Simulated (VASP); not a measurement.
# LiCl (Fm-3m) in VASP: a series of runs

The runs below take LiCl through single point, relaxation of cell and atoms, with PBEsol.

Everything below comes from runs of VASP 6.6.1. Logs are shortened: lines on timing, memory, paths and dates and some standing lists are left out, and cuts for length are marked.

### 1 The cell of the first run

It takes space group Fm-3m (No. 225, cubic). The conventional cell has a = 5.066 Å, b = 5.066 Å, c = 5.066 Å, α = 90.00°, β = 90.00°, γ = 90.00°. Within 3.3 Å of Li (site symmetry m-3m) lie 6 Cl at 2.53 Å. Cl (site symmetry m-3m) has 6 Li at 2.53 Å within 3.3 Å.

### 2 Single point, PBEsol

INCAR

```
SYSTEM = LiCl
ALGO     = Normal         ! electronic algorithm
EDIFF    = 1E-6           ! SCF threshold, eV
ENCUT    = 520            ! plane-wave cutoff, eV
GGA      = PS             ! functional
ISIF     = 2              ! what is computed and relaxed
ISMEAR   = 0              ! smearing method
LASPH    = .TRUE.         ! aspherical terms in the spheres
LCHARG   = .FALSE.        ! write CHGCAR
LREAL    = .FALSE.        ! projectors in reciprocal space
LWAVE    = .FALSE.        ! write WAVECAR
NBANDS   = 12             ! bands
NELM     = 60             ! most SCF steps
PREC     = Accurate       ! precision mode
SIGMA    = 0.02           ! smearing width, eV
```

KPOINTS

```
k-points
0
G
  8 8 8
  0 0 0
```

POSCAR

```
LiCl
1.0
    0.0000000000      2.5331095504      2.5331095504
    2.5331095504      0.0000000000      2.5331095504
    2.5331095504      2.5331095504      0.0000000000
Li Cl
1 1
Direct
    0.0000000000      0.0000000000      0.0000000000
    0.5000000000      0.5000000000      0.5000000000
```

Potentials or basis: VASP PAW PBE potentials, release 64 (Li_sv, Cl).

Launch:

```
> cat potpaw_PBE.64/Li_sv/POTCAR potpaw_PBE.64/Cl/POTCAR > POTCAR
> mpirun -np 1 vasp_std > vasp.out
```

OUTCAR:

```text
SYSTEM = LiCl
   EDIFF = 1E-6
   ENCUT = 520
   GGA = PS
   ISIF = 2
   ISMEAR = 0
   LASPH = .TRUE.
   LREAL = .FALSE.
   NELM = 60
   PREC = Accurate

 ion  position               nearest neighbor table
   1  0.000  0.000  0.000-   2 2.53   2 2.53   2 2.53   2 2.53   2 2.53   2 2.53
   2  0.500  0.500  0.500-   1 2.53   1 2.53   1 2.53   1 2.53   1 2.53   1 2.53

  LATTYP: Found a face centered cubic cell.
 ALAT       =     5.0662191008

  Lattice vectors:

 A1 = (   0.0000000000,   2.5331095504,   2.5331095504)
 A2 = (   2.5331095504,   0.0000000000,   2.5331095504)
 A3 = (   2.5331095504,   2.5331095504,   0.0000000000)

Analysis of symmetry for initial positions (statically):
=====================================================================
 Subroutine PRICEL returns:
 Original cell was already a primitive cell.

 Routine SETGRP: Setting up the symmetry group for a
 face centered cubic supercell.

 Subroutine GETGRP returns: Found 48 space group operations
 (whereof 48 operations were pure point group operations)
 out of a pool of 48 trial point group operations.

The static configuration has the point symmetry O_h .

Analysis of symmetry for dynamics (positions and initial velocities):
=====================================================================
 Subroutine PRICEL returns:
 Original cell was already a primitive cell.

 Routine SETGRP: Setting up the symmetry group for a
 face centered cubic supercell.

 Subroutine GETGRP returns: Found 48 space group operations
 (whereof 48 operations were pure point group operations)
 out of a pool of 48 trial point group operations.

The dynamic configuration has the point symmetry O_h .

 Subroutine INISYM returns: Found 48 space group operations
 (whereof 48 operations are pure point group operations),
 and found     1 'primitive' translations

----------------------------------------------------------------------------------------

                                     Primitive cell

  volume of cell :      32.5081

  direct lattice vectors                    reciprocal lattice vectors
     0.000000000  2.533109550  2.533109550    -0.197385857  0.197385857  0.197385857
     2.533109550  0.000000000  2.533109550     0.197385857 -0.197385857  0.197385857
     2.533109550  2.533109550  0.000000000     0.197385857  0.197385857 -0.197385857

  length of vectors
     3.582357881  3.582357881  3.582357881     0.341882333  0.341882333  0.341882333

  position of ions in fractional coordinates (direct lattice)
     0.000000000  0.000000000  0.000000000
     0.500000000  0.500000000  0.500000000

  ion indices of the primitive-cell ions
   primitive index   ion index
                 1           1
                 2           2

----------------------------------------------------------------------------------------

 KPOINTS: k-points

Automatic generation of k-mesh.
 Grid dimensions read from file:
 generate k-points for:    8    8    8

 Generating k-lattice:

  Cartesian coordinates                     Fractional coordinates (reciprocal lattice)
    -0.024673232  0.024673232  0.024673232     0.125000000  0.000000000  0.000000000
     0.024673232 -0.024673232  0.024673232     0.000000000  0.125000000  0.000000000
     0.024673232  0.024673232 -0.024673232     0.000000000  0.000000000  0.125000000

  Length of vectors
     0.042735292  0.042735292  0.042735292

  Shift w.r.t. Gamma in fractional coordinates (k-lattice)
     0.000000000  0.000000000  0.000000000

 Subroutine IBZKPT returns following result:
 ===========================================

 Found     29 irreducible k-points:

 Following reciprocal coordinates:
            Coordinates               Weight
  0.000000  0.000000  0.000000      1.000000
  0.125000  0.000000  0.000000      8.000000
  0.250000  0.000000  0.000000      8.000000
  0.375000  0.000000  0.000000      8.000000
  0.500000  0.000000  0.000000      4.000000
  0.125000  0.125000  0.000000      6.000000
[... 16 lines left out ...]
  0.500000  0.250000  0.125000     48.000000
 -0.375000  0.250000  0.125000     24.000000
 [... further k-points ...]
   k-points           NKPTS =     29   k-points in BZ     NKDIM =     29   number of bands    NBANDS=     12
   number of dos      NEDOS =    301   number of ions     NIONS =      2
   total plane-waves  NPLWV =  21952
   dimension x,y,z NGX =    28 NGY =   28 NGZ =   28
   dimension x,y,z NGXF=    56 NGYF=   56 NGZF=   56
   ions per type =               1   1
   NGX,Y,Z   is equivalent  to a cutoff of  12.99, 12.99, 12.99 a.u.
   NGXF,Y,Z  is equivalent  to a cutoff of  25.99, 25.99, 25.99 a.u.
 SYSTEM =  LiCl
   PREC   = accura    normal or accurate (medium, high low for compatibility)
   ISTART =      0    job   : 0-new  1-cont  2-samecut
   ICHARG =      2    charge: 1-file 2-atom 10-const
   ISPIN  =      1    spin polarized calculation?
   LNONCOLLINEAR =      F non collinear calculations
   LSORBIT =      F    spin-orbit coupling
   LASPH  =      T    aspherical Exc in radial PAW
   ENCUT  =  520.0 eV  38.22 Ry    6.18 a.u.   6.66  6.66  6.66*2*pi/ulx,y,z
   NELM   =     60;   NELMIN=  2; NELMDL= -5     # of ELM steps
   EDIFF  = 0.1E-05   stopping-criterion for ELM
   LREAL  =      F    real-space projection
   EDIFFG = 0.1E-04   stopping-criterion for IOM
   NSW    =      0    number of steps for IOM
   IBRION =     -1    ionic relax: 0-MD 1-quasi-New 2-CG
   NFREE  =      0    steps in history (QN), initial steepest desc. (CG)
   ISIF   =      2    stress and relaxation
   ISYM   =      2    0-nonsym 1-usesym 2-fastsym
   POTIM  = 0.5000    time-step for ionic-motion
   TEBEG  =    0.0;   TEEND  =   0.0 temperature during run
   PSTRESS=    0.0 pullay stress
   NELECT =      10.0000    total number of electrons
   NUPDOWN=      -1.0000    fix difference up-down
   EMIN   =  10.00;   EMAX   =-10.00  energy-range for DOS
   EFERMI =   0.00;   METHOD = LEGACY
   ISMEAR =     0;   SIGMA  =   0.02  broadening in eV -4-tet -1-fermi 0-gaus
   EFERMI_NEDOS =   21; number of points for ismear=-14 and -15
   IALGO  =     38    algorithm
   IMIX   =      4    mixing-type and parameters
     AMIX     =   0.40;   BMIX     =  1.00
     AMIX_MAG =   1.60;   BMIX_MAG =  1.00
  volume/ion in A,a.u.               =      16.25       109.69
  Fermi-wavevector in a.u.,A,eV,Ry     =   1.105124  2.088381 16.616771  1.221298
  Thomas-Fermi vector in A             =   2.241606
   LORBIT       =      0    0 simple, 1 ext, 2 COOP (PROOUT), +10 PAW based schemes
   GGA     = PS    functional components
   LHFCALC =     F    Hartree Fock is set to
   AEXX    =    0.0000 exact exchange contribution
   IVDW    =     0    specifies the selected vdW correction
   LEPSILON=     F    determine dielectric tensor
   LRPA    =     F    only Hartree local field effects (RPA)
 non-spin polarized calculation
 Gauss-broadening in eV      SIGMA  =   0.02
  energy-cutoff  :      520.00
  volume of cell :       32.51
 maximum number of plane-waves:       893
   NGX = 13   NGY = 13   NGZ = 13

 number of electron      10.0000000 magnetization

 number of electron       9.9999997 magnetization

 Free energy of the ion-electron system (eV)
  ---------------------------------------------------
  ext. energy  EPLUGINS =         0.00000000
  ---------------------------------------------------
  free energy    TOTEN  =        -7.63917427 eV

  energy without entropy =       -7.63917427  energy(sigma->0) =       -7.63917427

 E-fermi :   0.9439     XC(G=0):  -9.0735

 val. band max:        0.8210974654   @ k =   0.0000   0.0000   0.0000
 cond. band min:       7.1739848765   @ k =   0.0000   0.0000   0.0000
 fundamental gap:      6.3528874111
 Fermi energy:         0.9438861933

 k-point     1 :       0.0000    0.0000    0.0000
  band No.  band energies     occupation
      1     -41.9333      2.00000
      2     -12.7078      2.00000
      3       0.8211      2.00000
      4       0.8211      2.00000
      5       0.8211      2.00000
      6       7.1740      0.00000
      7      12.6625      0.00000
      8      12.6625      0.00000
      9      12.6625      0.00000
     10      15.4526      0.00000
     11      15.4527      0.00000
     12      15.5077      0.00000

 k-point     2 :       0.1250    0.0000    0.0000
  band No.  band energies     occupation
      1     -41.9328      2.00000
      2     -12.6247      2.00000
      3       0.2521      2.00000
      4       0.7761      2.00000
      5       0.7761      2.00000
      6       7.6438      0.00000
      7      11.8722      0.00000
      8      12.5953      0.00000
      9      12.5953      0.00000
     10      13.9216      0.00000
     11      13.9217      0.00000
     12      15.9006      0.00000

 k-point     3 :       0.2500    0.0000    0.0000
  band No.  band energies     occupation
      1     -41.9315      2.00000
      2     -12.4119      2.00000
      3      -0.8810      2.00000
      4       0.6736      2.00000
      5       0.6736      2.00000
      6       7.9915      0.00000
      7      11.4554      0.00000
      8      11.4554      0.00000
      9      11.8125      0.00000
     10      14.7715      0.00000
     11      14.7715      0.00000
     12      16.4716      0.00000
[... 286 lines left out ...]
 k-point    23 :       0.5000    0.2500    0.1250
  band No.  band energies     occupation
      1     -41.9294      2.00000
      2     -12.0342      2.00000
      3      -1.6736      2.00000
      4      -0.5008      2.00000
      5       0.2854      2.00000
      6       9.1416      0.00000
      7      10.1454      0.00000
      8      11.1376      0.00000
      9      12.2807      0.00000
     10      15.3081      0.00000
     11      18.4880      0.00000
     12      18.8850      0.00000

 k-point    24 :      -0.3750    0.2500    0.1250
  band No.  band energies     occupation
      1     -41.9290      2.00000
      2     -11.9453      2.00000
      3      -1.9258      2.00000
      4      -0.6050      2.00000
      5       0.1900      2.00000
      6       8.9403      0.00000
      7      10.0935      0.00000
      8      11.3521      0.00000
      9      12.6790      0.00000
     10      16.4169      0.00000
     11      17.1031      0.00000
     12      19.2183      0.00000

 [... further k-points ...]

------------------------ aborting loop because EDIFF is reached ----------------------------------------

  FORCE on cell =-STRESS in cart. coord.  units (eV):
  Direction    XX          YY          ZZ          XY          YZ          ZX
  --------------------------------------------------------------------------------------
  -------------------------------------------------------------------------------------
  Total       -0.0231375     -0.0231375     -0.0231375      0.0000000      0.0000000      0.0000000
  in kB       -1.1403421     -1.1403421     -1.1403421      0.0000000      0.0000000      0.0000000
  external PRESSURE =      -1.1403421 kB  Pullay stress =       0.0000000 kB

 VOLUME and BASIS-vectors are now :
 -----------------------------------------------------------------------------
  energy-cutoff  :      520.00
  volume of cell :       32.51
      direct lattice vectors                 reciprocal lattice vectors
     0.000000000  2.533109550  2.533109550    -0.197385857  0.197385857  0.197385857
     2.533109550  0.000000000  2.533109550     0.197385857 -0.197385857  0.197385857
     2.533109550  2.533109550  0.000000000     0.197385857  0.197385857 -0.197385857

 POSITION                                       TOTAL-FORCE (eV/Angst)
 -----------------------------------------------------------------------------------
      0.00000      0.00000      0.00000         0.000000      0.000000      0.000000
      2.53311      2.53311      2.53311        -0.000000      0.000000     -0.000000
 -----------------------------------------------------------------------------------
    total drift:                                0.000000      0.000000      0.000000

  FREE ENERGIE OF THE ION-ELECTRON SYSTEM (eV)
  ---------------------------------------------------
  free  energy   TOTEN  =        -7.6391742660 eV

  energy  without entropy=       -7.6391742660  energy(sigma->0) =       -7.63917427
```

Run time: 11 s. Hardware: 1 thread of Intel Xeon Platinum 8488C (Sapphire Rapids), shared host; peak memory 0.15 GiB.

Results:

* Free energy: -7.6392 eV
* Band gap on the k mesh: 6.35 eV, direct

Caveat: the cutoff is under 1.25 times the usual one of these potentials, so pressure, stress and relaxed cells hold a basis-set (Pulay) error; the PAW data sets were made with another functional, which shifts forces and pressure a little. A k mesh can miss the band edges.

### 3 Relaxation of cell and atoms, PBEsol

This run uses another cell than the first one, of 19.56 Å³/atom, 1.203 times its volume.

INCAR

```
SYSTEM = LiCl
  PREC = Accurate
  ENCUT = 600
  EDIFF = 1E-6
  ISMEAR = 0
  SIGMA = 0.02
  LREAL = .False.
  LASPH = .True.
  NELM = 80
  ALGO = Normal
  ISIF = 3
  LWAVE = .False.
  LCHARG = .False.
  GGA = PS
  IBRION = 2
  NSW = 80
  EDIFFG = -0.01
```

KPOINTS

```
Automatic mesh
0
Gamma
  8 8 8
  0 0 0
```

POSCAR

```
LiCl
1.0
    0.0000000000      2.6944024430      2.6944024430
    2.6944024430      0.0000000000      2.6944024430
    2.6944024430      2.6944024430      0.0000000000
Li Cl
1 1
Direct
    0.0000000000      0.0000000000      0.0000000000
    0.5000000000      0.5000000000      0.5000000000
```

Potentials or basis: VASP PAW PBE potentials, release 64 (Li_sv, Cl).

Launch:

```
> cat potpaw_PBE.64/Li_sv/POTCAR potpaw_PBE.64/Cl/POTCAR > POTCAR
> mpirun -np 1 vasp_std > vasp.out
```

Run time: 34 s. Hardware: 1 thread of Intel Xeon Platinum 8488C (Sapphire Rapids), shared host; peak memory 0.17 GiB.

Results (log left out):

* Free energy: -7.6434 eV
* Relaxed volume: 16.21 Å³/atom
* Relaxed cell: a = 3.579 Å, b = 3.579 Å, c = 3.579 Å, α = 60.00°, β = 60.00°, γ = 60.00°
* Space group after relaxing (to 0.05 Å): Fm-3m (No. 225)
* Energy gained by relaxing: 54.9 meV/atom
* Ionic steps: 5
* Pressure after relaxing: 0.0 GPa
* Band gap on the k mesh: 6.37 eV, direct

Step by step:
| step | energy change (eV) | largest force (eV/Å) | pressure (GPa) | volume (Å³) |
| --- | --- | --- | --- | --- |
| 1 | 0.0000 | 0.0000 | -4.40 | 39.12 |
| 2 | -0.0703 | 0.0000 | -3.05 | 36.16 |
| 3 | -0.1079 | 0.0000 | -0.78 | 33.16 |
| 4 | -0.1097 | 0.0000 | 0.13 | 32.28 |
| 5 | -0.1098 | 0.0000 | -0.02 | 32.41 |

Final structure:
```
CELL_PARAMETERS angstrom
0.00000 2.53063 2.53063
2.53063 0.00000 2.53063
2.53063 2.53063 0.00000
ATOMIC_POSITIONS crystal
Li 0.00000 0.00000 0.00000
Cl 0.50000 0.50000 0.50000
```

Levels at points of the mesh, in eV from the valence-band top:
```tsv
k point	band 3	band 4	band 5	band 6	band 7	band 8
(0.00, 0.00, 0.00)	0.00	0.00	0.00	6.37	11.84	11.84
(0.50, 0.00, 0.00)	-3.04	-0.28	-0.28	6.60	9.41	9.41
(0.50, 0.50, 0.00)	-3.15	-1.20	-1.20	7.85	8.03	12.62
```

Caveat: the cutoff is under 1.25 times the usual one of these potentials, so pressure, stress and relaxed cells hold a basis-set (Pulay) error; the volume moved by over 15 % at a fixed basis, so the end points are rough; the PAW data sets were made with another functional, which shifts forces and pressure a little. A k mesh can miss the band edges.

### 4 Single point, PBEsol

This run uses another cell than the first one, of 19.56 Å³/atom, 1.203 times its volume.

INCAR

```
SYSTEM = LiCl
PREC     = Accurate       ! precision mode
ENCUT    = 750            ! plane-wave cutoff, eV
EDIFF    = 1E-6           ! SCF threshold, eV
ISMEAR   = 0              ! smearing method
SIGMA    = 0.1            ! smearing width, eV
LREAL    = .False.        ! projectors in reciprocal space
LASPH    = .True.         ! aspherical terms in the spheres
NELM     = 120            ! most SCF steps
ALGO     = Normal         ! electronic algorithm
ISIF     = 2              ! what is computed and relaxed
LWAVE    = .False.        ! write WAVECAR
LCHARG   = .False.        ! write CHGCAR
GGA      = PS             ! functional
NBANDS   = 12             ! bands
GGA_COMPAT= .False.
```

KPOINTS

```
regular mesh
0
Gamma
  6 6 6
  0 0 0
```

POSCAR is that of step 3.

Launch:

```
> cat potpaw_PBE.64/Li_sv/POTCAR potpaw_PBE.64/Cl/POTCAR > POTCAR
> mpirun -np 1 vasp_std > vasp.out
```

Wall time 13 s (1 thread of Intel Xeon Platinum 8259CL at 2.50GHz (Skylake/Cascade Lake), shared host); peak memory 0.19 GiB.

Results (log left out):

* Free energy: -7.5311 eV
* Pressure: -4.4 GPa
* Band gap on the k mesh: 5.39 eV, direct

Levels at points of the mesh, in eV from the valence-band top:
| k point | band 2 | band 3 | band 4 | band 5 | band 6 | band 7 | band 8 | band 9 |
| --- | --- | --- | --- | --- | --- | --- | --- | --- |
| (0.00, 0.00, 0.00) | -12.93 | 0.00 | 0.00 | 0.00 | 5.39 | 11.65 | 11.65 | 11.65 |
| (0.50, 0.00, 0.00) | -12.52 | -2.32 | -0.20 | -0.20 | 6.41 | 9.29 | 9.29 | 11.40 |
| (0.50, 0.50, 0.00) | -12.36 | -2.34 | -0.87 | -0.87 | 7.42 | 8.26 | 11.11 | 12.92 |

Caveat: the PAW data sets were made with another functional, which shifts forces and pressure a little.

(Continued in part 2 of 2.)
